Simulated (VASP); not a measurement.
# B3C (Pm-3n) in VASP: single point with PBE

Aim: the single point of B3C with PBE.

Program: VASP 6.6.1. These are calculated values, not measurements. Logs are shortened: lines on timing, memory, paths and dates and some standing lists are left out, and cuts for length are marked.

### 1 The cell of the first run

The structure is cubic, space group Pm-3n (No. 223). Conventional cell: a = 3.733 Å, b = 3.733 Å, c = 3.733 Å, α = 90.00°, β = 90.00°, γ = 90.00°. Within 2.5 Å of B (site symmetry -4m2) lie 10 B at 1.87 to 2.29 Å and 4 C at 2.09 Å. C (site symmetry m-3) has 12 B at 2.09 Å within 2.8 Å.

### 2 Single point, PBE

File INCAR:

```
SYSTEM = B3C
PREC = Accurate
ENCUT = 600
EDIFF = 1E-6
ISMEAR = 0
SIGMA = 0.2
LREAL = .False.
LASPH = .True.
NELM = 120
ALGO = Normal
ISIF = 2
LWAVE = .False.
LCHARG = .False.
GGA = PE
NBANDS = 23
GGA_COMPAT = .False.
```

File KPOINTS:

```
regular mesh
0
Gamma
  4 4 4
  0 0 0
```

File POSCAR:

```
B3C
1.0
    3.7330240751      0.0000000000      0.0000000000
    0.0000000000      3.7330240751      0.0000000000
    0.0000000000      0.0000000000      3.7330240751
B C
6 2
Direct
    0.2500000000      0.0000000000      0.5000000000
    0.7500000000      0.0000000000      0.5000000000
    0.0000000000      0.5000000000      0.2500000000
    0.0000000000      0.5000000000      0.7500000000
    0.5000000000      0.7500000000      0.0000000000
    0.5000000000      0.2500000000      0.0000000000
    0.0000000000      0.0000000000      0.0000000000
    0.5000000000      0.5000000000      0.5000000000
```

Potentials or basis: VASP PAW PBE potentials, release 64 (B, C).

Command:

```bash
cat potpaw_PBE.64/B/POTCAR potpaw_PBE.64/C/POTCAR > POTCAR
mpirun -np 1 vasp_std > vasp.out
```

OUTCAR:

```text
SYSTEM = B3C
   PREC = Accurate
   ENCUT = 600
   EDIFF = 1E-6
   ISMEAR = 0
   LREAL = .False.
   LASPH = .True.
   NELM = 120
   ISIF = 2
   GGA = PE

 ion  position               nearest neighbor table
   1  0.250  0.000  0.500-   2 1.87   2 1.87   8 2.09   7 2.09   8 2.09   7 2.09
   2  0.750  0.000  0.500-   1 1.87   1 1.87   8 2.09   7 2.09   8 2.09   7 2.09
   3  0.000  0.500  0.250-   4 1.87   4 1.87   8 2.09   7 2.09   7 2.09   8 2.09
   4  0.000  0.500  0.750-   3 1.87   3 1.87   8 2.09   7 2.09   7 2.09   8 2.09
   5  0.500  0.750  0.000-   6 1.87   6 1.87   8 2.09   8 2.09   7 2.09   7 2.09
   6  0.500  0.250  0.000-   5 1.87   5 1.87   8 2.09   8 2.09   7 2.09   7 2.09
   7  0.000  0.000  0.000-   1 2.09   2 2.09   3 2.09   4 2.09   5 2.09   6 2.09   1 2.09   2 2.09
                             3 2.09   4 2.09   5 2.09   6 2.09
   8  0.500  0.500  0.500-   1 2.09   2 2.09   3 2.09   4 2.09   5 2.09   6 2.09   5 2.09   6 2.09
                             1 2.09   2 2.09   3 2.09   4 2.09

  LATTYP: Found a simple cubic cell.
 ALAT       =     3.7330240751

  Lattice vectors:

 A1 = (   3.7330240751,   0.0000000000,   0.0000000000)
 A2 = (   0.0000000000,   3.7330240751,   0.0000000000)
 A3 = (   0.0000000000,   0.0000000000,   3.7330240751)

Analysis of symmetry for initial positions (statically):
=====================================================================
 Subroutine PRICEL returns:
 Original cell was already a primitive cell.

 Routine SETGRP: Setting up the symmetry group for a
 simple cubic supercell.

 Subroutine GETGRP returns: Found 48 space group operations
 (whereof 24 operations were pure point group operations)
 out of a pool of 48 trial point group operations.

The static configuration has the point symmetry T_h .
 The point group associated with its full space group is O_h .

Analysis of symmetry for dynamics (positions and initial velocities):
=====================================================================
 Subroutine PRICEL returns:
 Original cell was already a primitive cell.

 Routine SETGRP: Setting up the symmetry group for a
 simple cubic supercell.

 Subroutine GETGRP returns: Found 48 space group operations
 (whereof 24 operations were pure point group operations)
 out of a pool of 48 trial point group operations.

The dynamic configuration has the point symmetry T_h .
 The point group associated with its full space group is O_h .

 Subroutine INISYM returns: Found 48 space group operations
 (whereof 24 operations are pure point group operations),
 and found     1 'primitive' translations

----------------------------------------------------------------------------------------

                                     Primitive cell

  volume of cell :      52.0214

  direct lattice vectors                    reciprocal lattice vectors
     3.733024075  0.000000000  0.000000000     0.267879333  0.000000000  0.000000000
     0.000000000  3.733024075  0.000000000     0.000000000  0.267879333  0.000000000
     0.000000000  0.000000000  3.733024075     0.000000000  0.000000000  0.267879333

  length of vectors
     3.733024075  3.733024075  3.733024075     0.267879333  0.267879333  0.267879333

  position of ions in fractional coordinates (direct lattice)
     0.250000000  0.000000000  0.500000000
     0.750000000  0.000000000  0.500000000
     0.000000000  0.500000000  0.250000000
     0.000000000  0.500000000  0.750000000
     0.500000000  0.750000000  0.000000000
     0.500000000  0.250000000  0.000000000
     0.000000000  0.000000000  0.000000000
     0.500000000  0.500000000  0.500000000

  ion indices of the primitive-cell ions
   primitive index   ion index
                 1           1
                 2           2
                 3           3
                 4           4
                 5           5
                 6           6
                 7           7
                 8           8

----------------------------------------------------------------------------------------

 KPOINTS: regular mesh

Automatic generation of k-mesh.
 Grid dimensions read from file:
 generate k-points for:    4    4    4

 Generating k-lattice:

  Cartesian coordinates                     Fractional coordinates (reciprocal lattice)
     0.066969833  0.000000000  0.000000000     0.250000000  0.000000000  0.000000000
     0.000000000  0.066969833  0.000000000     0.000000000  0.250000000  0.000000000
     0.000000000  0.000000000  0.066969833     0.000000000  0.000000000  0.250000000

  Length of vectors
     0.066969833  0.066969833  0.066969833

  Shift w.r.t. Gamma in fractional coordinates (k-lattice)
     0.000000000  0.000000000  0.000000000

 Subroutine IBZKPT returns following result:
 ===========================================

 Found     10 irreducible k-points:

 Following reciprocal coordinates:
            Coordinates               Weight
  0.000000  0.000000  0.000000      1.000000
  0.250000  0.000000  0.000000      6.000000
  0.500000  0.000000  0.000000      3.000000
  0.250000  0.250000  0.000000     12.000000
  0.500000  0.250000  0.000000     12.000000
  0.500000  0.500000  0.000000      3.000000
  0.250000  0.250000  0.250000      8.000000
  0.500000  0.250000  0.250000     12.000000
  0.500000  0.500000  0.250000      6.000000
  0.500000  0.500000  0.500000      1.000000
   k-points           NKPTS =     10   k-points in BZ     NKDIM =     10   number of bands    NBANDS=     23
   number of dos      NEDOS =    301   number of ions     NIONS =      8
   total plane-waves  NPLWV =  27000
   dimension x,y,z NGX =    30 NGY =   30 NGZ =   30
   dimension x,y,z NGXF=    60 NGYF=   60 NGZF=   60
   ions per type =               6   2
   NGX,Y,Z   is equivalent  to a cutoff of  13.36, 13.36, 13.36 a.u.
   NGXF,Y,Z  is equivalent  to a cutoff of  26.72, 26.72, 26.72 a.u.
 SYSTEM =  B3C
   PREC   = accura    normal or accurate (medium, high low for compatibility)
   ISTART =      0    job   : 0-new  1-cont  2-samecut
   ICHARG =      2    charge: 1-file 2-atom 10-const
   ISPIN  =      1    spin polarized calculation?
   LNONCOLLINEAR =      F non collinear calculations
   LSORBIT =      F    spin-orbit coupling
   LASPH  =      T    aspherical Exc in radial PAW
   ENCUT  =  600.0 eV  44.10 Ry    6.64 a.u.   7.46  7.46  7.46*2*pi/ulx,y,z
   NELM   =    120;   NELMIN=  2; NELMDL= -5     # of ELM steps
   EDIFF  = 0.1E-05   stopping-criterion for ELM
   LREAL  =      F    real-space projection
   EDIFFG = 0.1E-04   stopping-criterion for IOM
   NSW    =      0    number of steps for IOM
   IBRION =     -1    ionic relax: 0-MD 1-quasi-New 2-CG
   NFREE  =      0    steps in history (QN), initial steepest desc. (CG)
   ISIF   =      2    stress and relaxation
   ISYM   =      2    0-nonsym 1-usesym 2-fastsym
   POTIM  = 0.5000    time-step for ionic-motion
   TEBEG  =    0.0;   TEEND  =   0.0 temperature during run
   PSTRESS=    0.0 pullay stress
   NELECT =      26.0000    total number of electrons
   NUPDOWN=      -1.0000    fix difference up-down
   EMIN   =  10.00;   EMAX   =-10.00  energy-range for DOS
   EFERMI =   0.00;   METHOD = LEGACY
   ISMEAR =     0;   SIGMA  =   0.20  broadening in eV -4-tet -1-fermi 0-gaus
   EFERMI_NEDOS =   21; number of points for ismear=-14 and -15
   IALGO  =     38    algorithm
   IMIX   =      4    mixing-type and parameters
     AMIX     =   0.40;   BMIX     =  1.00
     AMIX_MAG =   1.60;   BMIX_MAG =  1.00
  volume/ion in A,a.u.               =       6.50        43.88
  Fermi-wavevector in a.u.,A,eV,Ry     =   1.299187  2.455108 22.965111  1.687888
  Thomas-Fermi vector in A             =   2.430467
   LORBIT       =      0    0 simple, 1 ext, 2 COOP (PROOUT), +10 PAW based schemes
   GGA     = PE    functional components
   LHFCALC =     F    Hartree Fock is set to
   AEXX    =    0.0000 exact exchange contribution
   IVDW    =     0    specifies the selected vdW correction
   LEPSILON=     F    determine dielectric tensor
   LRPA    =     F    only Hartree local field effects (RPA)
 non-spin polarized calculation
 Gauss-broadening in eV      SIGMA  =   0.20
  energy-cutoff  :      600.00
  volume of cell :       52.02
 maximum number of plane-waves:      1763
 NGX is ok and might be reduce to    30
   NGX = 15   NGY = 15   NGZ = 15

 number of electron      25.9999999 magnetization

 Free energy of the ion-electron system (eV)
  ---------------------------------------------------
  ext. energy  EPLUGINS =         0.00000000
  ---------------------------------------------------
  free energy    TOTEN  =       -40.03630400 eV

  energy without entropy =      -39.99820744  energy(sigma->0) =      -40.01725572

 E-fermi :   9.5568     XC(G=0): -12.7510

 val. band max:        9.4906204134   @ k =   0.2500   0.0000   0.0000
 cond. band min:       9.5876438115   @ k =   0.0000   0.0000   0.0000
 fundamental gap:      0.0970233981
 Fermi energy:         9.5567943735

 k-point     1 :       0.0000    0.0000    0.0000
  band No.  band energies     occupation
      1      -9.4521      2.00000
      2      -2.8529      2.00000
      3      -0.6708      2.00000
      4      -0.6708      2.00000
      5      -0.6708      2.00000
      6       0.3907      2.00000
[... 15 lines left out ...]
     22      15.7482      0.00000
     23      15.7482      0.00000

 k-point     2 :       0.2500    0.0000    0.0000
  band No.  band energies     occupation
      1      -8.9134      2.00000
      2      -4.7855      2.00000
      3      -1.0895      2.00000
      4      -0.1440      2.00000
      5      -0.1440      2.00000
      6       0.6852      2.00000
[... 15 lines left out ...]
     22      14.4195      0.00000
     23      14.4195      0.00000

 k-point     3 :       0.5000    0.0000    0.0000
  band No.  band energies     occupation
      1      -7.3153      2.00000
      2      -7.3153      2.00000
      3       0.1069      2.00000
      4       0.1069      2.00000
      5       0.9586      2.00000
      6       0.9586      2.00000
[... 15 lines left out ...]
     22      14.2650      0.00000
     23      16.7937      0.00000

 k-point     4 :       0.2500    0.2500    0.0000
  band No.  band energies     occupation
      1      -8.3786      2.00000
      2      -4.7887      2.00000
      3      -3.2925      2.00000
      4       0.1801      2.00000
      5       0.2302      2.00000
      6       0.3808      2.00000
[... 15 lines left out ...]
     22      15.7279      0.00000
     23      16.5470      0.00000

 k-point     5 :       0.5000    0.2500    0.0000
  band No.  band energies     occupation
      1      -6.8102      2.00000
      2      -6.8071      2.00000
      3      -2.3741      2.00000
      4      -2.2539      2.00000
      5       0.9518      2.00000
      6       1.5187      2.00000
[... 15 lines left out ...]
     22      15.3355      0.00000
     23      15.8362      0.00000

 k-point     6 :       0.5000    0.5000    0.0000
  band No.  band energies     occupation
      1      -5.7803      2.00000
      2      -5.7803      2.00000
      3      -4.3834      2.00000
      4      -4.3032      2.00000
      5       1.6098      2.00000
      6       2.5760      2.00000
[... 15 lines left out ...]
     22      15.5497      0.00000
     23      17.1786      0.00000

 k-point     7 :       0.2500    0.2500    0.2500
  band No.  band energies     occupation
      1      -7.8478      2.00000
      2      -4.6568      2.00000
      3      -2.7715      2.00000
      4      -2.7715      2.00000
      5       0.1051      2.00000
      6       1.0875      2.00000
[... 15 lines left out ...]
     22      16.6584      0.00000
     23      16.6593      0.00000

 k-point     8 :       0.5000    0.2500    0.2500
  band No.  band energies     occupation
      1      -6.3069      2.00000
      2      -6.3069      2.00000
      3      -2.1900      2.00000
      4      -2.1900      2.00000
      5      -1.2349      2.00000
      6      -1.2349      2.00000
[... 15 lines left out ...]
     22      15.7924      0.00000
     23      16.6771      0.00000

 k-point     9 :       0.5000    0.5000    0.2500
  band No.  band energies     occupation
      1      -5.3071      2.00000
      2      -5.3071      2.00000
      3      -3.8529      2.00000
      4      -3.7810      2.00000
      5      -0.3796      2.00000
      6      -0.3796      2.00000
[... 15 lines left out ...]
     22      15.3045      0.00000
     23      15.7003      0.00000

 k-point    10 :       0.5000    0.5000    0.5000
  band No.  band energies     occupation
      1      -4.4771      2.00000
      2      -4.4771      2.00000
      3      -2.2616      2.00000
      4      -2.2616      2.00000
      5      -2.2616      2.00000
      6      -2.2616      2.00000
[... 15 lines left out ...]
     22      14.0165      0.00000
     23      14.2635      0.00000

------------------------ aborting loop because EDIFF is reached ----------------------------------------

  FORCE on cell =-STRESS in cart. coord.  units (eV):
  Direction    XX          YY          ZZ          XY          YZ          ZX
  --------------------------------------------------------------------------------------
  -------------------------------------------------------------------------------------
  Total       -0.1738439     -0.1738439     -0.1738439     -0.0000000      0.0000000     -0.0000000
  in kB       -5.3541160     -5.3541160     -5.3541160     -0.0000000      0.0000000     -0.0000000
  external PRESSURE =      -5.3541160 kB  Pullay stress =       0.0000000 kB

 VOLUME and BASIS-vectors are now :
 -----------------------------------------------------------------------------
  energy-cutoff  :      600.00
  volume of cell :       52.02
      direct lattice vectors                 reciprocal lattice vectors
     3.733024075  0.000000000  0.000000000     0.267879333  0.000000000  0.000000000
     0.000000000  3.733024075  0.000000000     0.000000000  0.267879333  0.000000000
     0.000000000  0.000000000  3.733024075     0.000000000  0.000000000  0.267879333

 POSITION                                       TOTAL-FORCE (eV/Angst)
 -----------------------------------------------------------------------------------
      0.93326      0.00000      1.86651         0.000000     -0.000000      0.000000
      2.79977      0.00000      1.86651        -0.000000      0.000000     -0.000000
      0.00000      1.86651      0.93326        -0.000000     -0.000000      0.000000
      0.00000      1.86651      2.79977        -0.000000      0.000000     -0.000000
      1.86651      2.79977      0.00000        -0.000000     -0.000000      0.000000
      1.86651      0.93326      0.00000         0.000000      0.000000     -0.000000
      0.00000      0.00000      0.00000        -0.000000     -0.000000      0.000000
      1.86651      1.86651      1.86651        -0.000000     -0.000000      0.000000
 -----------------------------------------------------------------------------------
    total drift:                                0.000000      0.000000      0.000000

  FREE ENERGIE OF THE ION-ELECTRON SYSTEM (eV)
  ---------------------------------------------------
  free  energy   TOTEN  =       -40.0363039980 eV

  energy  without entropy=      -39.9982074440  energy(sigma->0) =      -40.01725572
```

Wall time 14 s (1 thread of AMD EPYC 9R45 (Zen 5), shared host); peak memory 0.13 GiB.

Results:

```
Free energy            : -40.0363 eV
Pressure               : -0.5 GPa
Band gap on the k mesh : zero (band 13 reaches 12.36 eV, above the bottom of band 14 at 9.15 eV)
```

Caveat: the k points lie up to 0.42 Å⁻¹ apart.
